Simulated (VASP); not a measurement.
# Co (P6_3/mmc) in VASP: further runs

Co is run at these levels: PBEsol; tasks: relaxation of cell and atoms.

Everything below comes from runs of VASP 6.6.1. Logs are shortened: lines on timing, memory, paths and dates and some standing lists are left out, and cuts for length are marked.

### 1 The cell of the first run

It takes space group P6_3/mmc (No. 194, hexagonal). The conventional cell has a = 2.472 Å, b = 2.472 Å, c = 4.021 Å, α = 90.00°, β = 90.00°, γ = 120.00°. Co (site symmetry -6m2) has 12 Co at 2.47 Å within 3.3 Å.

### 2 Relaxation of cell and atoms, PBEsol, collinear spin, ferromagnetic start, target pressure 10 GPa, at which the enthalpy is minimised

INCAR reads:

```
ALGO = Normal
EDIFF = 1E-7
EDIFFG = -0.01
ENCUT = 600
GGA = PS
IBRION = 2
ISIF = 3
ISMEAR = -1
ISPIN = 2
LASPH = True
LCHARG = False
LMAXMIX = 4
LORBIT = 11
LREAL = False
LWAVE = False
MAGMOM = 2 2
NELM = 150
NSW = 60
PREC = Accurate
PSTRESS = 100.0
SIGMA = 0.05
```

KPOINTS reads:

```
k-points
0
Gamma
  12 12 7
```

POSCAR reads:

```
Co
1.0
    2.4719999032      0.0000000000      0.0000000000
   -1.2359999516      2.1408147143      0.0000000000
    0.0000000000      0.0000000000      4.0211440800
Co
2
Direct
    0.6666666667      0.3333333333      0.7500000000
    0.3333333333      0.6666666667      0.2500000000
```

Potentials or basis: VASP PAW PBE potentials, release 64 (Co).

Command:

```sh
> cat potpaw_PBE.64/Co/POTCAR > POTCAR
> mpirun -np 1 vasp_std > vasp.out
```

OUTCAR:

```text
EDIFF = 1E-7
   EDIFFG = -0.01
   ENCUT = 600
   GGA = PS
   IBRION = 2
   ISIF = 3
   ISMEAR = -1
   ISPIN = 2
   LASPH = True
   LORBIT = 11
   LREAL = False
   NELM = 150
   NSW = 60
   PREC = Accurate
   PSTRESS = 100.0

 ion  position               nearest neighbor table
   1  0.667  0.333  0.750-   2 2.47   2 2.47   2 2.47   2 2.47   2 2.47   2 2.47
   2  0.333  0.667  0.250-   1 2.47   1 2.47   1 2.47   1 2.47   1 2.47   1 2.47

  LATTYP: Found a hexagonal cell.
 ALAT       =     2.4719999032
 C/A-ratio  =     1.6266764715

  Lattice vectors:

 A1 = (   2.4719999032,   0.0000000000,   0.0000000000)
 A2 = (  -1.2359999516,   2.1408147143,   0.0000000000)
 A3 = (   0.0000000000,   0.0000000000,   4.0211440800)

Analysis of symmetry for initial positions (statically):
=====================================================================
 Subroutine PRICEL returns:
 Original cell was already a primitive cell.

 Routine SETGRP: Setting up the symmetry group for a
 hexagonal supercell.

 Subroutine GETGRP returns: Found 24 space group operations
 (whereof 12 operations were pure point group operations)
 out of a pool of 24 trial point group operations.

The static configuration has the point symmetry D_3d.
 The point group associated with its full space group is D_6h.

Analysis of symmetry for dynamics (positions and initial velocities):
=====================================================================
 Subroutine PRICEL returns:
 Original cell was already a primitive cell.

 Routine SETGRP: Setting up the symmetry group for a
 hexagonal supercell.

 Subroutine GETGRP returns: Found 24 space group operations
 (whereof 12 operations were pure point group operations)
 out of a pool of 24 trial point group operations.

The dynamic configuration has the point symmetry D_3d.
 The point group associated with its full space group is D_6h.

Analysis of structural, dynamic, and magnetic symmetry:
=====================================================================
 Subroutine PRICEL returns:
 Original cell was already a primitive cell.

 Routine SETGRP: Setting up the symmetry group for a
 hexagonal supercell.

 Subroutine GETGRP returns: Found 24 space group operations
 (whereof 12 operations were pure point group operations)
 out of a pool of 24 trial point group operations.

The overall configuration has the point symmetry D_3d.
 The point group associated with its full space group is D_6h.

 Subroutine INISYM returns: Found 24 space group operations
 (whereof 12 operations are pure point group operations),
 and found     1 'primitive' translations

----------------------------------------------------------------------------------------

[... 123 lines left out ...]
 conjugate gradient relaxation of ions
 spin polarized calculation
  energy-cutoff  :      600.00
  volume of cell :       21.28
 maximum number of plane-waves:       744
 NGX is ok and might be reduce to    20

--------------------------------------- Ionic step        1  -------------------------------------------

 number of electron      17.9999997 magnetization       3.1835928

 Free energy of the ion-electron system (eV)
  ---------------------------------------------------
  ext. energy  EPLUGINS =         0.00000000
  ---------------------------------------------------
  free energy    TOTEN  =       -15.46109571 eV

  energy without entropy =      -15.44514512  energy(sigma->0) =      -15.45312042

------------------------ aborting loop because EDIFF is reached ----------------------------------------

  FORCE on cell =-STRESS in cart. coord.  units (eV):
  Direction    XX          YY          ZZ          XY          YZ          ZX
  --------------------------------------------------------------------------------------
  -------------------------------------------------------------------------------------
  Total       -0.7553386     -0.7553386     -1.1278247      0.0000000      0.0000000      0.0000000
  in kB      -56.8689318    -56.8689318    -84.9131631      0.0000000      0.0000000      0.0000000
  external PRESSURE =    -166.2170089 kB  Pullay stress =     100.0000000 kB
[... 291 lines left out ...]
--------------------------------------- Ionic step        9  -------------------------------------------

 number of electron      18.0000004 magnetization       3.0110189

 Free energy of the ion-electron system (eV)
  ---------------------------------------------------
  ext. energy  EPLUGINS =         0.00000000
  ---------------------------------------------------
  free energy    TOTEN  =       -15.45252537 eV

  energy without entropy =      -15.43936445  energy(sigma->0) =      -15.44594491

 E-fermi :  11.3739     XC(G=0): -14.1121

 val. band max:       11.3736862964   @ k =   0.3333   0.0000   0.4286
 cond. band min:      11.3783486531   @ k =   0.3333   0.1667   0.4286
 fundamental gap:      0.0046623567
 Fermi energy:        11.3739384911

 spin component 1

 k-point     1 :       0.0000    0.0000    0.0000
  band No.  band energies     occupation
      1       1.8773      1.00000
      2       5.8082      1.00000
      3       8.6828      1.00000
      4       8.6998      1.00000
      5       8.6998      1.00000
      6       9.0678      1.00000
      7       9.0678      1.00000
      8       9.4683      1.00000
      9       9.4683      1.00000
     10      10.7463      1.00000
     11      10.7463      1.00000
     12      11.2227      0.95370
     13      18.5836      0.00000
     14      34.0236      0.00000
[... 403 lines left out ...]
      4       7.8992      1.00000
      5       8.7543      1.00000
      6       8.7957      1.00000
      7       9.2865      1.00000
      8      10.3287      1.00000
      9      10.3930      1.00000
     10      10.4704      1.00000
     11      10.9300      0.99986
     12      16.1693      0.00000
     13      20.8991      0.00000
     14      22.5540      0.00000
     15      27.8940      0.00000

 [... further k-points ...]

 spin component 2

 k-point     1 :       0.0000    0.0000    0.0000
  band No.  band energies     occupation
      1       1.9498      1.00000
      2       6.7104      1.00000
      3      10.2056      1.00000
      4      10.2087      1.00000
      5      10.2087      1.00000
      6      10.6293      1.00000
      7      10.6293      1.00000
      8      11.1013      0.99573
      9      11.1013      0.99573
     10      11.2609      0.90562
     11      12.4922      0.00000
     12      12.4922      0.00000
     13      19.5736      0.00000
     14      33.8783      0.00000
[... 448 lines left out ...]
  energy  without entropy=      -15.4393644542  energy(sigma->0) =      -15.44594491

  enthalpy is  TOTEN    =       -14.2130938166 eV   P V=        1.2394315499

 reached required accuracy - stopping structural energy minimisation

 total charge

# of ion       s       p       d       tot
------------------------------------------
    1        0.527   0.606   7.327   8.460
    2        0.527   0.606   7.327   8.460
--------------------------------------------------
tot          1.054   1.213  14.654  16.921

 magnetization (x)

# of ion       s       p       d       tot
------------------------------------------
    1       -0.016  -0.051   1.572   1.505
    2       -0.016  -0.051   1.572   1.505
--------------------------------------------------
tot         -0.032  -0.102   3.144   3.010
```

OSZICAR:

```text
N       E                     dE             d eps       ncg     rms          rms(c)
DAV:   1     0.861143852251E+02    0.86114E+02   -0.95656E+03  4648   0.184E+03
DAV:   2    -0.154810193881E+02   -0.10160E+03   -0.94452E+02  4574   0.271E+02
[... 86 lines left out ...]
DAV:   2    -0.154526007180E+02    0.34602E-03   -0.17592E-03  4980   0.887E-01    0.973E-02
DAV:   3    -0.154525362723E+02    0.64446E-04   -0.18125E-04  4945   0.282E-01    0.459E-02
DAV:   4    -0.154525303378E+02    0.59346E-05   -0.24506E-06  5714   0.207E-02    0.164E-02
DAV:   5    -0.154525255201E+02    0.48177E-05   -0.13781E-06  6967   0.168E-02    0.221E-03
DAV:   6    -0.154525254059E+02    0.11412E-06   -0.94747E-08  2769   0.347E-03    0.101E-03
DAV:   7    -0.154525253665E+02    0.39423E-07   -0.15879E-08  2280   0.182E-03
   9 F= -.14213094E+02 E0= -.14206513E+02  d E =-.210863E-04  mag=     3.0110
```

Run time: 4.6 min. Hardware: 1 thread of Intel Xeon 8259CL, shared host; peak memory 0.16 GiB.

Results:

* Free energy: -15.4525 eV
* Relaxed volume: 9.93 Å³/atom
* Relaxed cell: a = 2.422 Å, b = 2.422 Å, c = 3.910 Å, α = 90.00°, β = 90.00°, γ = 120.00°
* Space group after relaxing (to 0.1 Å): P6_3/mmc (No. 194)
* Energy change on relaxing (the run minimises the enthalpy): +4.3 meV/atom
* Ionic steps: 9
* Pressure after relaxing: 10.0 GPa
* Net moment: 3.01 μB per cell
* Site moments: Co +1.50 μB
* Valence electrons inside the program's atomic spheres: Co 8.46

The path:
```tsv
step	energy change (eV)	largest force (eV/Å)	pressure (GPa)	volume (Å³)
1	0.0000	0.0000	-6.62	21.28
2	0.3025	0.0000	45.16	18.06
3	0.0063	0.0000	9.39	19.90
4	0.0086	0.0000	9.95	19.86
5	0.0103	0.0000	10.36	19.83
6	0.0099	0.0000	10.33	19.84
7	0.0099	0.0000	10.32	19.84
8	0.0068	0.0000	9.61	19.89
9	0.0086	0.0000	10.01	19.86
```

Final structure:
```xyz
2
Lattice="2.4217 0.0000 0.0000 -1.2109 2.0973 0.0000 0.0000 0.0000 3.9097" Properties=species:S:1:pos:R:3 pbc="T T T"
Co    1.2109    0.6991    2.9323
Co    0.0000    1.3982    0.9774
```

Caveat: the cell is relaxed towards a set pressure, so the run minimises the enthalpy, not the energy; the PAW data sets were made with another functional, which shifts forces and pressure a little.

### 3 Relaxation of cell and atoms, PBEsol, collinear spin, ferromagnetic start, target pressure 20 GPa, at which the enthalpy is minimised

INCAR reads:

```
PREC     = Accurate       # precision mode
ENCUT    = 600            # plane-wave cutoff, eV
EDIFF    = 1E-7           # SCF threshold, eV
ISMEAR   = -1             # smearing method
SIGMA    = 0.05           # smearing width, eV
LREAL    = F              # projectors in reciprocal space
LASPH    = T              # aspherical terms in the spheres
NELM     = 150            # most SCF steps
ALGO     = Normal         # electronic algorithm
ISIF     = 3              # what is computed and relaxed
LWAVE    = F              # write WAVECAR
LCHARG   = F              # write CHGCAR
ISPIN    = 2              # spin polarisation
MAGMOM   = 2 2            # initial moments
LORBIT   = 11             # projections on sites
LMAXMIX  = 4              # l up to which the mixer works
GGA      = PS             # functional
IBRION   = 2              # ionic algorithm
NSW      = 60             # ionic steps
EDIFFG   = -0.01          # ionic threshold
PSTRESS  = 200.0
```

KPOINTS reads:

```
regular mesh
0
Gamma
  12 12 7
```

POSCAR is that of step 2.

Potentials or basis: VASP PAW PBE potentials, release 64 (Co).

Command:

```sh
> cat potpaw_PBE.64/Co/POTCAR > POTCAR
> mpirun -np 1 vasp_std > vasp.out
```

Wall time 5.8 min (1 thread of Intel Xeon 8259CL, shared host); peak memory 0.16 GiB.

The run converged. Its results:

```
Free energy                                                : -15.3959 eV
Relaxed volume                                             : 9.62 Å³/atom
Relaxed cell                                               : a = 2.396 Å, b = 2.396 Å, c = 3.870 Å, α = 90.00°, β = 90.00°, γ = 120.00°
Space group after relaxing (to 0.1 Å)                      : P6_3/mmc (No. 194)
Energy change on relaxing (the run minimises the enthalpy) : +32.6 meV/atom
Ionic steps                                                : 9
Pressure after relaxing                                    : 20.0 GPa
Net moment                                                 : 2.98 μB per cell
Site moments                                               : Co +1.48 μB
Valence electrons inside the program's atomic spheres      : Co 8.54
```

The path:
| step | energy change (eV) | largest force (eV/Å) | pressure (GPa) | volume (Å³) |
| --- | --- | --- | --- | --- |
| 1 | 0.0000 | 0.0000 | -6.62 | 21.28 |
| 2 | 1.0536 | 0.0000 | 94.76 | 16.29 |
| 3 | 0.0505 | 0.0000 | 17.79 | 19.37 |
| 4 | 0.0637 | 0.0000 | 19.76 | 19.26 |
| 5 | 0.0686 | 0.0000 | 20.47 | 19.22 |
| 6 | 0.0599 | 0.0000 | 19.25 | 19.29 |
| 7 | 0.0629 | 0.0000 | 19.68 | 19.27 |
| 8 | 0.0669 | 0.0000 | 20.26 | 19.23 |
| 9 | 0.0652 | 0.0000 | 20.01 | 19.25 |

Final structure:
```
Co
1.0
     2.39635    0.00000    0.00000
    -1.19818    2.07530    0.00000
     0.00000    0.00000    3.87014
Co
2
Direct
  0.66667 0.33333 0.75000
  0.33333 0.66667 0.25000
```

Levels at points of the mesh, in eV from the Fermi level:
Spin up:
```csv
k point,band 7,band 8,band 9,band 10,band 11,band 12,band 13,band 14
"(0.00, 0.00, 0.00)",-2.34,-1.91,-1.91,-0.58,-0.58,-0.16,7.52,22.92
"(0.50, 0.00, 0.00)",-2.23,-0.42,-0.29,-0.24,1.69,3.98,10.68,11.48
```
Spin down:
| k point | band 5 | band 6 | band 7 | band 8 | band 9 | band 10 |
| --- | --- | --- | --- | --- | --- | --- |
| (0.00, 0.00, 0.00) | -1.23 | -0.79 | -0.79 | -0.30 | -0.30 | -0.11 |
| (0.50, 0.00, 0.00) | -1.42 | -1.28 | -0.79 | 1.31 | 1.48 | 1.51 |

Caveat: the cell is relaxed towards a set pressure, so the run minimises the enthalpy, not the energy; the PAW data sets were made with another functional, which shifts forces and pressure a little.
